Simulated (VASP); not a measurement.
Wanted: the native input for a VASP 6.6.1 run.

| Item | Value |
| --- | --- |
| Task | single point |
| Functional | r2SCAN |
| Potentials or basis | VASP PAW PBE potentials, release 64 (Ga_d, As) |
| Cutoff | 550 eV |
| k mesh | 9 × 9 × 9 |
| Occupations | gaussian, width 0.02 eV |
| Spin | no spin polarisation |
| Dipole correction | no |
| Further INCAR settings | ALGO = Normal; EDIFF = 1e-06; NBANDS = 16 |

Crystal: GaAs.

```
Ga As
1.0
    -0.02361    2.81668    2.81668
     2.81668   -0.02361    2.81668
     2.81668    2.81668   -0.02361
Ga As
1 1
Direct
  0.99943 0.99943 0.99943
  0.25057 0.25057 0.25057
```

This cell differs from its parent crystal: strained cell.

These files were run (other wordings do the same):

POSCAR

```
GaAs
1.0
   -0.0236100256      2.8166760524      2.8166760524
    2.8166760524     -0.0236100256      2.8166760524
    2.8166760524      2.8166760524     -0.0236100256
Ga As
1 1
Direct
   -0.0005669787     -0.0005669787     -0.0005669787
    0.2505669787      0.2505669787      0.2505669787
```

INCAR.step1

```
PREC = Accurate
ENCUT = 550
ISMEAR = 0
SIGMA = 0.02
LREAL = F
LASPH = T
NELM = 120
NBANDS = 16
GGA = PE
ALGO = Normal
EDIFF = 1E-5
LWAVE = T
LCHARG = F
GGA_COMPAT = F
```

INCAR.step2

```
PREC = Accurate
ENCUT = 550
EDIFF = 1E-6
ISMEAR = 0
SIGMA = 0.02
LREAL = F
LASPH = T
NELM = 120
ALGO = Normal
ISIF = 2
LWAVE = F
LCHARG = F
METAGGA = R2SCAN
LMIXTAU = T
NBANDS = 16
ISTART = 1
GGA_COMPAT = F
```

KPOINTS

```
Automatic mesh
0
Gamma
  9 9 9
```

Potentials or basis: VASP PAW PBE potentials, release 64 (Ga_d, As).

Command:

```bash
$ cat potpaw_PBE.64/Ga_d/POTCAR potpaw_PBE.64/As/POTCAR > POTCAR
$ cp INCAR.step1 INCAR
$ mpirun -np 1 vasp_std > vasp.out
$ cp INCAR.step2 INCAR
$ mpirun -np 1 vasp_std > vasp.out
```

It gave:

```yaml
Pressure: 0.5 GPa
Band_gap_on_the_k_mesh: 0.92 eV
```

Caveat: the cell differs from its parent crystal (strained cell); the PAW data sets were made with another functional, which shifts forces and pressure a little; an odd mesh through Γ misses points on the zone boundary, where band edges can lie.

It took 2.2 min on 1 thread of Intel(R) Xeon(R) 6975P-C (Granite Rapids) (shared host), peak memory 0.21 GiB.
